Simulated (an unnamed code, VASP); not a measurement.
## One calculation of InGaN2, two programs

File POSCAR:

```
InGaN2
1.0
    3.3992882100      0.0000000000      0.0000000000
   -1.6996441000      2.9438699400      0.0000000000
    0.0000000000      0.0000000000      5.5516130000
In Ga N
1 1 2
Direct
    0.0000000000      0.0000000000      0.9984020000
    0.6666666667      0.3333333333      0.4953560000
    0.6666666667      0.3333333333      0.1456170000
    0.0000000000      0.0000000000      0.6022240000
```

The input INCAR.step1:

```
SYSTEM = InGaN2
  PREC = Accurate
  ENCUT = 660
  ISMEAR = 1
  SIGMA = 0.077
  LREAL = .FALSE.
  LASPH = .TRUE.
  NELM = 120
  NBANDS = 26
  GGA = PE
  ALGO = Normal
  EDIFF = 1E-5
  LWAVE = .TRUE.
  LCHARG = .FALSE.
  GGA_COMPAT = .FALSE.
```

Contents of INCAR.step2:

```
SYSTEM = InGaN2
  PREC = Accurate
  ENCUT = 660
  EDIFF = 1E-6
  ISMEAR = 1
  SIGMA = 0.077
  LREAL = .FALSE.
  LASPH = .TRUE.
  NELM = 120
  ALGO = Normal
  ISIF = 2
  LWAVE = .FALSE.
  LCHARG = .FALSE.
  METAGGA = R2SCAN
  LMIXTAU = .TRUE.
  NBANDS = 26
  ISTART = 1
  GGA_COMPAT = .FALSE.
```

The input KPOINTS:

```
regular mesh
0
G
  6 6 3
  0 0 0
```

Input for the unnamed code:

```yaml
crystal:
  lattice:
    - [3.39928821, 0.0, 0.0]
    - [-1.6996441, 2.94386994, 0.0]
    - [0.0, 0.0, 5.551613]
  atoms:
    - { symbol: In, position: [0.0, 0.0, 0.998402] }
    - { symbol: Ga, position: [0.6666666666666666, 0.3333333333333333, 0.495356] }
    - { symbol: "N", position: [0.6666666666666666, 0.3333333333333333, 0.145617] }
    - { symbol: "N", position: [0.0, 0.0, 0.602224] }
basis:
  ecutwfc: 600.0
kpoints:
  mp_grid:
    grid: [6, 6, 3]
hamiltonian:
  xc: r2scan
scf:
  n_extra_bands: 6
  convergence:
    dr2_threshold: 1.0e-06
  mixing:
    algorithm: anderson
    preconditioner: kerker_dos
  occupations:
    method: cold
    width: 0.15
output:
  stress: true
```

Alike in both runs: task single point; functional r2SCAN; k mesh 6 × 6 × 3; no spin polarisation.

```csv
,VASP,unnamed code
version,VASP 6.6.1,unnamed code
potentials or method,"VASP PAW PBE potentials, release 64 (In_d, Ga_d, N), cutoff 660 eV","plane waves, PAW"
occupations,"methfessel-paxton of order 1, width 0.077 eV","cold, width 0.15 eV"
valence electrons in the cell,36,36
```

|  | VASP | unnamed code | unnamed code less VASP |
| --- | --- | --- | --- |
| pressure (GPa) | -4.3 | -4.9 | -0.60 |
| traceless stress, the component that is largest in VASP (GPa) | 0.12 | 0.13 | +0.005 |

VASP's potentials were made for PBE, not for r2SCAN. The unnamed code's warnings: stress scf threshold loose.
